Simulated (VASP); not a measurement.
# B17N18 (a cell with a defect) in VASP: relaxation of the atoms with PBE

Aim: the relaxation of the atoms of B17N18 (a cell with a defect) with PBE.

Program: VASP 6.6.1. These are calculated values, not measurements. Logs are shortened: lines on timing, memory, paths and dates and some standing lists are left out, and cuts for length are marked.

## Step 1: The cell of the first run

The cell holds a defect, 35 atoms: a = 7.505 Å, b = 7.505 Å, c = 7.369 Å, α = 90.00°, β = 90.00°, γ = 120.00°.

## Step 2: Relaxation of the atoms, PBE (atoms taken out)

The input, INCAR:

```
SYSTEM = B17N18
PREC     = Accurate       ! precision mode
ENCUT    = 520            ! plane-wave cutoff, eV
EDIFF    = 1E-6           ! SCF threshold, eV
ISMEAR   = -1             ! smearing method
SIGMA    = 0.01           ! smearing width, eV
LREAL    = Auto         
LASPH    = .TRUE.         ! aspherical terms in the spheres
NELM     = 100            ! most SCF steps
ALGO     = Normal         ! electronic algorithm
ISIF     = 2              ! what is computed and relaxed
LWAVE    = .FALSE.        ! write WAVECAR
LCHARG   = .FALSE.        ! write CHGCAR
GGA      = PE             ! functional
IBRION   = 2              ! ionic algorithm
NSW      = 60             ! ionic steps
EDIFFG   = -0.03          ! ionic threshold
NELECT   = 144.0        
LUSENCCL = .FALSE.
```

The input, KPOINTS:

```
regular mesh
0
G
  3 3 3
  0 0 0
```

The input, POSCAR:

```
B17N18
1.0
    7.5049186035      0.0000000000      0.0000000000
   -3.7524593018      6.4994501639      0.0000000000
    0.0000000000      0.0000000000      7.3693201700
B N
17 18
Direct
    0.2222222222      0.4444444444      0.7500000000
    0.2222222222      0.7777777778      0.7500000000
    0.5555555556      0.1111111111      0.7500000000
    0.5555555556      0.4444444444      0.7500000000
    0.5555555556      0.7777777778      0.7500000000
    0.8888888889      0.1111111111      0.7500000000
    0.8888888889      0.4444444444      0.7500000000
    0.8888888889      0.7777777778      0.7500000000
    0.1111111111      0.2222222222      0.2500000000
    0.1111111111      0.5555555556      0.2500000000
    0.1111111111      0.8888888889      0.2500000000
    0.4444444444      0.2222222222      0.2500000000
    0.4444444444      0.5555555556      0.2500000000
    0.4444444444      0.8888888889      0.2500000000
    0.7777777778      0.2222222222      0.2500000000
    0.7777777778      0.5555555556      0.2500000000
    0.7777777778      0.8888888889      0.2500000000
    0.0000000000      0.0000000000      0.7500000000
    0.0000000000      0.3333333333      0.7500000000
    0.0000000000      0.6666666667      0.7500000000
    0.3333333333      0.0000000000      0.7500000000
    0.3333333333      0.3333333333      0.7500000000
    0.3333333333      0.6666666667      0.7500000000
    0.6666666667      0.0000000000      0.7500000000
    0.6666666667      0.3333333333      0.7500000000
    0.6666666667      0.6666666667      0.7500000000
    0.0000000000      0.0000000000      0.2500000000
    0.0000000000      0.3333333333      0.2500000000
    0.0000000000      0.6666666667      0.2500000000
    0.3333333333      0.0000000000      0.2500000000
    0.3333333333      0.3333333333      0.2500000000
    0.3333333333      0.6666666667      0.2500000000
    0.6666666667      0.0000000000      0.2500000000
    0.6666666667      0.3333333333      0.2500000000
    0.6666666667      0.6666666667      0.2500000000
```

Potentials or basis: VASP PAW PBE potentials, release 64 (B, N).

Launch:

```sh
$ cat potpaw_PBE.64/B/POTCAR potpaw_PBE.64/N/POTCAR > POTCAR
$ mpirun -np 1 vasp_std > vasp.out
```

OUTCAR:

```text
SYSTEM = B17N18
   PREC = Accurate
   ENCUT = 520
   EDIFF = 1E-6
   ISMEAR = -1
   LREAL = Auto
   LASPH = .TRUE.
   NELM = 100
   ISIF = 2
   GGA = PE
   IBRION = 2
   NSW = 60
   EDIFFG = -0.03
   NELECT = 144.0

 ion  position               nearest neighbor table
   1  0.222  0.444  0.750-  19 1.44  22 1.44  23 1.44
   2  0.222  0.778  0.750-  21 1.44  20 1.44  23 1.44
   3  0.556  0.111  0.750-  25 1.44  24 1.44  21 1.44
   4  0.556  0.444  0.750-  25 1.44  26 1.44  22 1.44
   5  0.556  0.778  0.750-  24 1.44  26 1.44  23 1.44
   6  0.889  0.111  0.750-  19 1.44  24 1.44  18 1.44
[... 9 lines left out ...]
  16  0.778  0.556  0.250-  29 1.44  35 1.44  34 1.44
  17  0.778  0.889  0.250-  35 1.44  27 1.44  33 1.44
[... 4 lines left out ...]
  22  0.333  0.333  0.750-   1 1.44   4 1.44
  23  0.333  0.667  0.750-   2 1.44   1 1.44   5 1.44
  24  0.667  0.000  0.750-   5 1.44   6 1.44   3 1.44
  25  0.667  0.333  0.750-   3 1.44   7 1.44   4 1.44
  26  0.667  0.667  0.750-   8 1.44   5 1.44   4 1.44
  27  0.000  0.000  0.250-   9 1.44  17 1.44  11 1.44
  28  0.000  0.333  0.250-  15 1.44   9 1.44  10 1.44
  29  0.000  0.667  0.250-  11 1.44  16 1.44  10 1.44
  30  0.333  0.000  0.250-  12 1.44  11 1.44  14 1.44
  31  0.333  0.333  0.250-   9 1.44  12 1.44  13 1.44
  32  0.333  0.667  0.250-  14 1.44  10 1.44  13 1.44
  33  0.667  0.000  0.250-  15 1.44  17 1.44  14 1.44
  34  0.667  0.333  0.250-  15 1.44  16 1.44  12 1.44
  35  0.667  0.667  0.250-  17 1.44  16 1.44  13 1.44

  LATTYP: Found a hexagonal cell.
 ALAT       =     7.5049186035
 C/A-ratio  =     0.9819320581

  Lattice vectors:

 A1 = (   7.5049186035,   0.0000000000,   0.0000000000)
 A2 = (  -3.7524593018,   6.4994501639,   0.0000000000)
 A3 = (   0.0000000000,   0.0000000000,   7.3693201700)

Analysis of symmetry for initial positions (statically):
=====================================================================
 Subroutine PRICEL returns:
 Original cell was already a primitive cell.

 Routine SETGRP: Setting up the symmetry group for a
 hexagonal supercell.

 Subroutine GETGRP returns: Found 12 space group operations
 (whereof  2 operations were pure point group operations)
 out of a pool of 24 trial point group operations.

The static configuration has the point symmetry C_1h.
 The point group associated with its full space group is D_3h.

Analysis of symmetry for dynamics (positions and initial velocities):
=====================================================================
 Subroutine PRICEL returns:
 Original cell was already a primitive cell.

 Routine SETGRP: Setting up the symmetry group for a
 hexagonal supercell.

 Subroutine GETGRP returns: Found 12 space group operations
 (whereof  2 operations were pure point group operations)
 out of a pool of 24 trial point group operations.

The dynamic configuration has the point symmetry C_1h.
 The point group associated with its full space group is D_3h.

 Subroutine INISYM returns: Found 12 space group operations
 (whereof  2 operations are pure point group operations),
 and found     1 'primitive' translations

----------------------------------------------------------------------------------------

                                     Primitive cell

  volume of cell :     359.4596

  direct lattice vectors                    reciprocal lattice vectors
     7.504918604  0.000000000  0.000000000     0.133245949  0.076929584 -0.000000000
    -3.752459302  6.499450164  0.000000000     0.000000000  0.153859169  0.000000000
     0.000000000  0.000000000  7.369320170     0.000000000 -0.000000000  0.135697727

  length of vectors
     7.504918604  7.504918603  7.369320170     0.153859169  0.153859169  0.135697727

  position of ions in fractional coordinates (direct lattice)
     0.222222222  0.444444444  0.750000000
     0.222222222  0.777777778  0.750000000
     0.555555556  0.111111111  0.750000000
     0.555555556  0.444444444  0.750000000
     0.555555556  0.777777778  0.750000000
     0.888888889  0.111111111  0.750000000
[... 27 lines left out ...]
     0.666666667  0.333333333  0.250000000
     0.666666667  0.666666667  0.250000000

  ion indices of the primitive-cell ions
   primitive index   ion index
                 1           1
                 2           2
                 3           3
                 4           4
                 5           5
                 6           6
[... 27 lines left out ...]
                34          34
                35          35

----------------------------------------------------------------------------------------

 KPOINTS: regular mesh

Automatic generation of k-mesh.
 Grid dimensions read from file:
 generate k-points for:    3    3    3

 Generating k-lattice:

  Cartesian coordinates                     Fractional coordinates (reciprocal lattice)
     0.044415316  0.025643195 -0.000000000     0.333333333  0.000000000  0.000000000
     0.000000000  0.051286390  0.000000000     0.000000000  0.333333333  0.000000000
     0.000000000 -0.000000000  0.045232576     0.000000000  0.000000000  0.333333333

  Length of vectors
     0.051286390  0.051286390  0.045232576

  Shift w.r.t. Gamma in fractional coordinates (k-lattice)
     0.000000000  0.000000000  0.000000000

 Subroutine IBZKPT returns following result:
 ===========================================

 Found      6 irreducible k-points:

 Following reciprocal coordinates:
            Coordinates               Weight
  0.000000  0.000000  0.000000      1.000000
  0.333333  0.000000  0.000000      6.000000
  0.333333  0.333333  0.000000      2.000000
  0.000000  0.000000  0.333333      2.000000
  0.333333  0.000000  0.333333     12.000000
  0.333333  0.333333  0.333333      4.000000
   k-points           NKPTS =      6   k-points in BZ     NKDIM =      6   number of bands    NBANDS=     90
   number of dos      NEDOS =    301   number of ions     NIONS =     35
   total plane-waves  NPLWV = 175616
   dimension x,y,z NGX =    56 NGY =   56 NGZ =   56
   dimension x,y,z NGXF=   112 NGYF=  112 NGZF=  112
   ions per type =              17  18
   NGX,Y,Z   is equivalent  to a cutoff of  12.40, 12.40, 12.63 a.u.
   NGXF,Y,Z  is equivalent  to a cutoff of  24.81, 24.81, 25.27 a.u.
 SYSTEM =  B17N18
   PREC   = accura    normal or accurate (medium, high low for compatibility)
   ISTART =      0    job   : 0-new  1-cont  2-samecut
   ICHARG =      2    charge: 1-file 2-atom 10-const
   ISPIN  =      1    spin polarized calculation?
   LNONCOLLINEAR =      F non collinear calculations
   LSORBIT =      F    spin-orbit coupling
   LASPH  =      T    aspherical Exc in radial PAW
   ENCUT  =  520.0 eV  38.22 Ry    6.18 a.u.  13.95 13.95 13.70*2*pi/ulx,y,z
   NELM   =    100;   NELMIN=  2; NELMDL= -5     # of ELM steps
   EDIFF  = 0.1E-05   stopping-criterion for ELM
   LREAL  =      T    real-space projection
   EDIFFG = -.3E-01   stopping-criterion for IOM
   NSW    =     60    number of steps for IOM
   IBRION =      2    ionic relax: 0-MD 1-quasi-New 2-CG
   NFREE  =      1    steps in history (QN), initial steepest desc. (CG)
   ISIF   =      2    stress and relaxation
   ISYM   =      2    0-nonsym 1-usesym 2-fastsym
   POTIM  = 0.5000    time-step for ionic-motion
   TEBEG  =    0.0;   TEEND  =   0.0 temperature during run
   PSTRESS=    0.0 pullay stress
   NELECT =     144.0000    total number of electrons
   NUPDOWN=      -1.0000    fix difference up-down
   EMIN   =  10.00;   EMAX   =-10.00  energy-range for DOS
   EFERMI =   0.00;   METHOD = LEGACY
   ISMEAR =    -1;   SIGMA  =   0.01  broadening in eV -4-tet -1-fermi 0-gaus
   EFERMI_NEDOS =   21; number of points for ismear=-14 and -15
   IALGO  =     38    algorithm
   IMIX   =      4    mixing-type and parameters
     AMIX     =   0.40;   BMIX     =  1.00
     AMIX_MAG =   1.60;   BMIX_MAG =  1.00
  volume/ion in A,a.u.               =      10.27        69.31
  Fermi-wavevector in a.u.,A,eV,Ry     =   1.206829  2.280576 19.816010  1.456436
  Thomas-Fermi vector in A             =   2.342484
   LORBIT       =      0    0 simple, 1 ext, 2 COOP (PROOUT), +10 PAW based schemes
   GGA     = PE    functional components
   LHFCALC =     F    Hartree Fock is set to
   AEXX    =    0.0000 exact exchange contribution
   IVDW    =     0    specifies the selected vdW correction
   LEPSILON=     F    determine dielectric tensor
   LRPA    =     F    only Hartree local field effects (RPA)
 conjugate gradient relaxation of ions
 non-spin polarized calculation
  energy-cutoff  :      520.00
  volume of cell :      359.46
 maximum number of plane-waves:      9684
 NGX is ok and might be reduce to    56

--------------------------------------- Ionic step        1  -------------------------------------------

 number of electron     143.9999979 magnetization

 Free energy of the ion-electron system (eV)
  ---------------------------------------------------
  ext. energy  EPLUGINS =         0.00000000
  ---------------------------------------------------
  free energy    TOTEN  =      -289.35300075 eV

  energy without entropy =     -289.34787850  energy(sigma->0) =     -289.35043962

------------------------ aborting loop because EDIFF is reached ----------------------------------------

  FORCE on cell =-STRESS in cart. coord.  units (eV):
  Direction    XX          YY          ZZ          XY          YZ          ZX
  --------------------------------------------------------------------------------------
  -------------------------------------------------------------------------------------
  Total       33.7896797     33.7896797     20.3407000     -0.0000000     -0.0000000      0.0000000
  in kB      150.6068160    150.6068160     90.6622402     -0.0000000     -0.0000000      0.0000000
  external PRESSURE =     130.6252908 kB  Pullay stress =       0.0000000 kB
[... 188 lines left out ...]
  FREE ENERGIE OF THE ION-ELECTRON SYSTEM (eV)
  ---------------------------------------------------
  free  energy   TOTEN  =      -289.9782235569 eV

  energy  without entropy=     -289.9731348075  energy(sigma->0) =     -289.97567918

[... ionic steps 4 to 7 ...]

--------------------------------------- Ionic step        8  -------------------------------------------

 number of electron     143.9999974 magnetization

------------------------ aborting loop because EDIFF is reached ----------------------------------------
[... 133 lines left out ...]
--------------------------------------- Ionic step       10  -------------------------------------------

 number of electron     143.9999973 magnetization

 Free energy of the ion-electron system (eV)
  ---------------------------------------------------
  ext. energy  EPLUGINS =         0.00000000
  ---------------------------------------------------
  free energy    TOTEN  =      -290.01416567 eV

  energy without entropy =     -290.00876755  energy(sigma->0) =     -290.01146661

 E-fermi :   4.6910     XC(G=0):  -9.4500

 val. band max:        4.6860058079   @ k =   0.3333   0.3333   0.0000
 cond. band min:       4.7137356488   @ k =   0.0000   0.0000   0.0000
 fundamental gap:      0.0277298409
 Fermi energy:         4.6910317906

 k-point     1 :       0.0000    0.0000    0.0000
  band No.  band energies     occupation
      1     -17.7786      2.00000
      2     -15.8566      2.00000
      3     -15.8508      2.00000
      4     -15.8508      2.00000
      5     -15.8069      2.00000
      6     -15.8069      2.00000
[... 511 lines left out ...]
     83       7.8472      0.00000
     84       8.0533      0.00000
 [bands above 84 left out]

------------------------ aborting loop because EDIFF is reached ----------------------------------------

  FORCE on cell =-STRESS in cart. coord.  units (eV):
  Direction    XX          YY          ZZ          XY          YZ          ZX
  --------------------------------------------------------------------------------------
  -------------------------------------------------------------------------------------
  Total       38.5871160     38.5871160     19.8615720     -0.0000000      0.0000000      0.0000000
  in kB      171.9898720    171.9898720     88.5266787     -0.0000000      0.0000000      0.0000000
  external PRESSURE =     144.1688076 kB  Pullay stress =       0.0000000 kB
[... 50 lines left out ...]
  FREE ENERGIE OF THE ION-ELECTRON SYSTEM (eV)
  ---------------------------------------------------
  free  energy   TOTEN  =      -290.0141656661 eV

  energy  without entropy=     -290.0087675509  energy(sigma->0) =     -290.01146661

 reached required accuracy - stopping structural energy minimisation
```

It took 5 min on 1 × NVIDIA H100 80GB with 1 thread of Intel Xeon 8481C, shared host; peak memory 1.3 GiB.

Results:

```yaml
Free_energy: -290.0142 eV
Energy_gained_by_relaxing: 18.9 meV/atom
Ionic_steps: 10
Largest_force_after_relaxing: 0.019 eV/Å
```

Forces on the atoms (eV/Å):
```
B   -0.017 -0.009  0.000
B   -0.016 -0.010  0.000
B    0.001  0.019  0.000
B    0.017 -0.009  0.000
B    0.000  0.000  0.000
B   -0.001  0.019  0.000
B    0.000  0.000  0.000
B    0.016 -0.010  0.000
B   -0.001  0.001  0.000
B    0.001  0.001  0.000
B    0.000 -0.001  0.000
B    0.001  0.001  0.000
B    0.000  0.001  0.000
B    0.001 -0.001  0.000
B    0.000 -0.002  0.000
B   -0.001  0.001  0.000
B   -0.001 -0.001  0.000
N   -0.007 -0.004  0.000
N    0.010 -0.006  0.000
N    0.000  0.012  0.000
N    0.007 -0.004  0.000
N    0.000  0.008  0.000
N   -0.011 -0.006  0.000
N    0.000  0.012  0.000
N   -0.010 -0.006  0.000
N    0.011 -0.006  0.000
N   -0.002 -0.001  0.000
N   -0.004  0.002  0.000
N    0.000 -0.004  0.000
N    0.002 -0.001  0.000
N    0.000  0.002  0.000
N   -0.002 -0.001  0.000
N    0.000  0.002  0.000
N    0.004  0.002  0.000
N    0.002 -0.001  0.000
```

The path:
```csv
step,energy change (eV),largest force (eV/Å),pressure (GPa)
1,0.0000,3.1723,13.06
2,4.4128,11.9331,21.56
3,-0.6252,0.9469,14.06
4,-0.6255,0.8925,14.02
5,-0.6145,1.1472,14.60
6,-0.6561,0.1939,14.26
7,-0.6591,0.2135,14.37
8,-0.6599,0.1253,14.33
9,-0.6608,0.0846,14.46
10,-0.6612,0.0190,14.42
```

Final structure:
```
B N
1.0
     7.50492    0.00000    0.00000
    -3.75246    6.49945    0.00000
     0.00000    0.00000    7.36932
B N
17 18
Direct
  0.22617 0.44211 0.75000
  0.22617 0.78405 0.75000
  0.54928 0.10717 0.75000
  0.54928 0.44211 0.75000
  0.55556 0.77778 0.75000
  0.89122 0.10717 0.75000
  0.88889 0.44444 0.75000
  0.89122 0.78405 0.75000
  0.11136 0.22198 0.25000
  0.11116 0.55558 0.25000
  0.11136 0.88938 0.25000
  0.44395 0.22198 0.25000
  0.44427 0.55520 0.25000
  0.44427 0.88907 0.25000
  0.77775 0.22217 0.25000
  0.77775 0.55558 0.25000
  0.77813 0.88907 0.25000
  0.99116 0.99558 0.75000
  0.99966 0.33367 0.75000
  0.99966 0.66599 0.75000
  0.33775 0.99558 0.75000
  0.33775 0.34217 0.75000
  0.33341 0.66671 0.75000
  0.66663 0.99992 0.75000
  0.66734 0.33367 0.75000
  0.66663 0.66671 0.75000
  0.99996 0.99998 0.25000
  0.00006 0.33327 0.25000
  0.00006 0.66678 0.25000
  0.33335 0.99998 0.25000
  0.33335 0.33337 0.25000
  0.33343 0.66671 0.25000
  0.66662 0.99991 0.25000
  0.66655 0.33327 0.25000
  0.66662 0.66671 0.25000
```

Caveat: the cell carries a net charge on a neutralising background, which shifts energy and pressure; the cell differs from its parent crystal (atoms taken out); the cell is charged against a uniform background, so pressure and absolute levels hang on convention.
